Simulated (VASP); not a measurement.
# Gd (P6_3/mmc) in VASP: single point with PBEsol

Aim: the single point of Gd with PBEsol.

Program: VASP 6.6.1. These are calculated values, not measurements. Logs are shortened: lines on timing, memory, paths and dates and some standing lists are left out, and cuts for length are marked.

## (1) The cell of the first run

Symmetry: P6_3/mmc, No. 194, hexagonal system. The conventional cell has a = 3.636 Å, b = 3.636 Å, c = 5.783 Å, α = 90.00°, β = 90.00°, γ = 120.00°. Within 4.7 Å of Gd (site symmetry -6m2) lie 12 Gd at 3.57 to 3.64 Å.

## (2) Single point, PBEsol, collinear spin, ferromagnetic start

File INCAR:

```
PREC = Accurate
ENCUT = 600
EDIFF = 1E-6
ISMEAR = 0
SIGMA = 0.1
LREAL = F
LASPH = T
NELM = 200
ALGO = Normal
ISIF = 2
LWAVE = F
LCHARG = F
ISPIN = 2
MAGMOM = 7 7
LORBIT = 11
LMAXMIX = 6
GGA = PS
NBANDS = 29
GGA_COMPAT = F
```

File KPOINTS:

```
regular mesh
0
Gamma
  6 6 4
```

File POSCAR:

```
Gd
1.0
    3.6360000000      0.0000000000      0.0000000000
   -1.8180000000      3.1488683680      0.0000000000
    0.0000000000      0.0000000000      5.7826000000
Gd
2
Direct
    0.3333333330      0.6666666670      0.2500000000
    0.6666666670      0.3333333330      0.7500000000
```

Potentials or basis: VASP PAW PBE potentials, release 64 (Gd).

Started as:

```console
> cat potpaw_PBE.64/Gd/POTCAR > POTCAR
> mpirun -np 1 vasp_std > vasp.out
```

OUTCAR:

```text
PREC = Accurate
   ENCUT = 600
   EDIFF = 1E-6
   ISMEAR = 0
   LREAL = F
   LASPH = T
   NELM = 200
   ISIF = 2
   ISPIN = 2
   LORBIT = 11
   GGA = PS

 ion  position               nearest neighbor table
   1  0.333  0.667  0.250-
   2  0.667  0.333  0.750-

  LATTYP: Found a hexagonal cell.
 ALAT       =     3.6360000000
 C/A-ratio  =     1.5903740374

  Lattice vectors:

 A1 = (   3.6360000000,   0.0000000000,   0.0000000000)
 A2 = (  -1.8180000000,   3.1488683680,   0.0000000000)
 A3 = (   0.0000000000,   0.0000000000,   5.7826000000)

Analysis of symmetry for initial positions (statically):
=====================================================================
 Subroutine PRICEL returns:
 Original cell was already a primitive cell.

 Routine SETGRP: Setting up the symmetry group for a
 hexagonal supercell.

 Subroutine GETGRP returns: Found 24 space group operations
 (whereof 12 operations were pure point group operations)
 out of a pool of 24 trial point group operations.

The static configuration has the point symmetry D_3d.
 The point group associated with its full space group is D_6h.

Analysis of symmetry for dynamics (positions and initial velocities):
=====================================================================
 Subroutine PRICEL returns:
 Original cell was already a primitive cell.

 Routine SETGRP: Setting up the symmetry group for a
 hexagonal supercell.

 Subroutine GETGRP returns: Found 24 space group operations
 (whereof 12 operations were pure point group operations)
 out of a pool of 24 trial point group operations.

The dynamic configuration has the point symmetry D_3d.
 The point group associated with its full space group is D_6h.

Analysis of structural, dynamic, and magnetic symmetry:
=====================================================================
 Subroutine PRICEL returns:
 Original cell was already a primitive cell.

 Routine SETGRP: Setting up the symmetry group for a
 hexagonal supercell.

 Subroutine GETGRP returns: Found 24 space group operations
 (whereof 12 operations were pure point group operations)
 out of a pool of 24 trial point group operations.

The overall configuration has the point symmetry D_3d.
 The point group associated with its full space group is D_6h.

 Subroutine INISYM returns: Found 24 space group operations
 (whereof 12 operations are pure point group operations),
 and found     1 'primitive' translations

----------------------------------------------------------------------------------------

                                     Primitive cell

  volume of cell :      66.2066

  direct lattice vectors                    reciprocal lattice vectors
     3.636000000  0.000000000  0.000000000     0.275027503  0.158787203  0.000000000
    -1.818000000  3.148868368  0.000000000     0.000000000  0.317574406  0.000000000
     0.000000000  0.000000000  5.782600000     0.000000000  0.000000000  0.172932591

  length of vectors
     3.636000000  3.636000000  5.782600000     0.317574405  0.317574406  0.172932591

  position of ions in fractional coordinates (direct lattice)
     0.333333333  0.666666667  0.250000000
     0.666666667  0.333333333  0.750000000

  ion indices of the primitive-cell ions
   primitive index   ion index
                 1           1
                 2           2

----------------------------------------------------------------------------------------

 KPOINTS: regular mesh

Automatic generation of k-mesh.
 Grid dimensions read from file:
 generate k-points for:    6    6    4

 Generating k-lattice:

  Cartesian coordinates                     Fractional coordinates (reciprocal lattice)
     0.045837917  0.026464534  0.000000000     0.166666667  0.000000000  0.000000000
     0.000000000  0.052929068  0.000000000     0.000000000  0.166666667  0.000000000
     0.000000000  0.000000000  0.043233148     0.000000000  0.000000000  0.250000000

  Length of vectors
     0.052929068  0.052929068  0.043233148

  Shift w.r.t. Gamma in fractional coordinates (k-lattice)
     0.000000000  0.000000000  0.000000000

 Subroutine IBZKPT returns following result:
 ===========================================

 Found     21 irreducible k-points:

 Following reciprocal coordinates:
            Coordinates               Weight
  0.000000  0.000000  0.000000      1.000000
  0.166667 -0.000000  0.000000      6.000000
  0.333333 -0.000000  0.000000      6.000000
  0.500000  0.000000  0.000000      3.000000
  0.166667  0.166667  0.000000      6.000000
  0.333333  0.166667  0.000000     12.000000
[... 13 lines left out ...]
  0.333333  0.166667  0.500000     12.000000
  0.333333  0.333333  0.500000      2.000000
   k-points           NKPTS =     21   k-points in BZ     NKDIM =     21   number of bands    NBANDS=     29
   number of dos      NEDOS =    301   number of ions     NIONS =      2
   total plane-waves  NPLWV =  43200
   dimension x,y,z NGX =    30 NGY =   30 NGZ =   48
   dimension x,y,z NGXF=    60 NGYF=   60 NGZF=   96
   ions per type =               2
   NGX,Y,Z   is equivalent  to a cutoff of  13.72, 13.72, 13.80 a.u.
   NGXF,Y,Z  is equivalent  to a cutoff of  27.43, 27.43, 27.60 a.u.
 SYSTEM =  unknown system
   PREC   = accura    normal or accurate (medium, high low for compatibility)
   ISTART =      0    job   : 0-new  1-cont  2-samecut
   ICHARG =      2    charge: 1-file 2-atom 10-const
   ISPIN  =      2    spin polarized calculation?
   LNONCOLLINEAR =      F non collinear calculations
   LSORBIT =      F    spin-orbit coupling
   LASPH  =      T    aspherical Exc in radial PAW
   ENCUT  =  600.0 eV  44.10 Ry    6.64 a.u.   7.26  7.26 11.55*2*pi/ulx,y,z
   NELM   =    200;   NELMIN=  2; NELMDL= -5     # of ELM steps
   EDIFF  = 0.1E-05   stopping-criterion for ELM
   LREAL  =      F    real-space projection
   EDIFFG = 0.1E-04   stopping-criterion for IOM
   NSW    =      0    number of steps for IOM
   IBRION =     -1    ionic relax: 0-MD 1-quasi-New 2-CG
   NFREE  =      0    steps in history (QN), initial steepest desc. (CG)
   ISIF   =      2    stress and relaxation
   ISYM   =      2    0-nonsym 1-usesym 2-fastsym
   POTIM  = 0.5000    time-step for ionic-motion
   TEBEG  =    0.0;   TEEND  =   0.0 temperature during run
   PSTRESS=    0.0 pullay stress
   NELECT =      36.0000    total number of electrons
   NUPDOWN=      -1.0000    fix difference up-down
   EMIN   =  10.00;   EMAX   =-10.00  energy-range for DOS
   EFERMI =   0.00;   METHOD = LEGACY
   ISMEAR =     0;   SIGMA  =   0.10  broadening in eV -4-tet -1-fermi 0-gaus
   EFERMI_NEDOS =   21; number of points for ismear=-14 and -15
   IALGO  =     38    algorithm
   IMIX   =      4    mixing-type and parameters
     AMIX     =   0.40;   BMIX     =  1.00
     AMIX_MAG =   1.60;   BMIX_MAG =  1.00
  volume/ion in A,a.u.               =      33.10       223.39
  Fermi-wavevector in a.u.,A,eV,Ry     =   1.336211  2.525073 24.292668  1.785461
  Thomas-Fermi vector in A             =   2.464856
   LORBIT       =     11    0 simple, 1 ext, 2 COOP (PROOUT), +10 PAW based schemes
   GGA     = PS    functional components
   LHFCALC =     F    Hartree Fock is set to
   AEXX    =    0.0000 exact exchange contribution
   IVDW    =     0    specifies the selected vdW correction
   LEPSILON=     F    determine dielectric tensor
   LRPA    =     F    only Hartree local field effects (RPA)
 spin polarized calculation
 Gauss-broadening in eV      SIGMA  =   0.10
  energy-cutoff  :      600.00
  volume of cell :       66.21
 maximum number of plane-waves:      2244
 NGX is ok and might be reduce to    30

 number of electron      35.9999994 magnetization      15.3535671

 Free energy of the ion-electron system (eV)
  ---------------------------------------------------
  ext. energy  EPLUGINS =         0.00000000
  ---------------------------------------------------
  free energy    TOTEN  =       -24.05515655 eV

  energy without entropy =      -24.03817353  energy(sigma->0) =      -24.04666504

 E-fermi :   2.7936     XC(G=0): -10.1033

 val. band max:        2.7923220826   @ k =   0.3333   0.1667   0.2500
 cond. band min:       2.8420074520   @ k =   0.1667   0.1667   0.2500
 fundamental gap:      0.0496853694
 Fermi energy:         2.7936484137

 spin component 1

 k-point     1 :       0.0000    0.0000    0.0000
  band No.  band energies     occupation
      1     -42.4435      1.00000
      2     -42.3739      1.00000
      3     -20.2006      1.00000
      4     -19.5844      1.00000
      5     -19.5844      1.00000
      6     -19.4772      1.00000
[... 21 lines left out ...]
     28       4.2943      0.00000
     29       4.7530      0.00000
[... 609 lines left out ...]
 k-point    21 :       0.3333    0.3333    0.5000
  band No.  band energies     occupation
      1     -42.3672      1.00000
      2     -42.3672      1.00000
      3     -20.0440      1.00000
      4     -20.0440      1.00000
      5     -19.8721      1.00000
      6     -19.8721      1.00000
[... 21 lines left out ...]
     28       2.9857      0.00331
     29       5.2512      0.00000
 Fermi energy:         2.7936484137

 spin component 2

 k-point     1 :       0.0000    0.0000    0.0000
  band No.  band energies     occupation
      1     -39.2189      1.00000
      2     -39.1317      1.00000
      3     -17.9320      1.00000
      4     -17.1732      1.00000
      5     -17.1732      1.00000
      6     -17.0469      1.00000
[... 21 lines left out ...]
     28       5.5213      0.00000
     29       5.9913      0.00000
[... 609 lines left out ...]
 k-point    21 :       0.3333    0.3333    0.5000
  band No.  band energies     occupation
      1     -39.1230      1.00000
      2     -39.1230      1.00000
      3     -17.7310      1.00000
      4     -17.7310      1.00000
      5     -17.5298      1.00000
      6     -17.5298      1.00000
[... 21 lines left out ...]
     28       4.4342      0.00000
     29       6.4390      0.00000

------------------------ aborting loop because EDIFF is reached ----------------------------------------

  FORCE on cell =-STRESS in cart. coord.  units (eV):
  Direction    XX          YY          ZZ          XY          YZ          ZX
  --------------------------------------------------------------------------------------
  -------------------------------------------------------------------------------------
  Total       -0.9136050     -0.9136050     -0.8409573      0.0000000     -0.0000000      0.0000000
  in kB      -22.1089189    -22.1089188    -20.3508699      0.0000000     -0.0000000      0.0000000
  external PRESSURE =     -21.5229025 kB  Pullay stress =       0.0000000 kB

 VOLUME and BASIS-vectors are now :
 -----------------------------------------------------------------------------
  energy-cutoff  :      600.00
  volume of cell :       66.21
      direct lattice vectors                 reciprocal lattice vectors
     3.636000000  0.000000000  0.000000000     0.275027503  0.158787203  0.000000000
    -1.818000000  3.148868368  0.000000000     0.000000000  0.317574406  0.000000000
     0.000000000  0.000000000  5.782600000     0.000000000  0.000000000  0.172932591

 POSITION                                       TOTAL-FORCE (eV/Angst)
 -----------------------------------------------------------------------------------
     -0.00000      2.09925      1.44565        -0.000000      0.000000      0.000000
      1.81800      1.04962      4.33695         0.000000     -0.000000      0.000000
 -----------------------------------------------------------------------------------
    total drift:                               -0.000001      0.000001     -0.000000

  FREE ENERGIE OF THE ION-ELECTRON SYSTEM (eV)
  ---------------------------------------------------
  free  energy   TOTEN  =       -24.0551565455 eV

  energy  without entropy=      -24.0381735311  energy(sigma->0) =      -24.04666504

 total charge

# of ion       s       p       d       f       tot
--------------------------------------------------
    1        2.072   5.548   0.576   6.978  15.174
    2        2.072   5.548   0.576   6.978  15.174
--------------------------------------------------
tot          4.144  11.096   1.152  13.956  30.348

 magnetization (x)

# of ion       s       p       d       f       tot
--------------------------------------------------
    1        0.005  -0.042   0.232   6.822   7.016
    2        0.005  -0.042   0.232   6.822   7.016
--------------------------------------------------
tot          0.010  -0.084   0.463  13.644  14.033
```

Run time: 4.3 min. Hardware: 1 thread of Intel Xeon 8481C, shared host; peak memory 0.28 GiB.

Results:

```
Free energy                                           : -24.0552 eV
Pressure                                              : -2.2 GPa
Net moment                                            : 15.35 μB per cell
Site moments                                          : Gd +7.02 μB
Valence electrons inside the program's atomic spheres : Gd 15.17
```

Caveat: the PAW data sets were made with another functional, which shifts forces and pressure a little; spin-orbit coupling is left out, which moves the levels of the heavy elements; semilocal functionals describe open f shells poorly, which spoils levels, moments and volumes. The state reached can hang on the start; a lower one may exist.
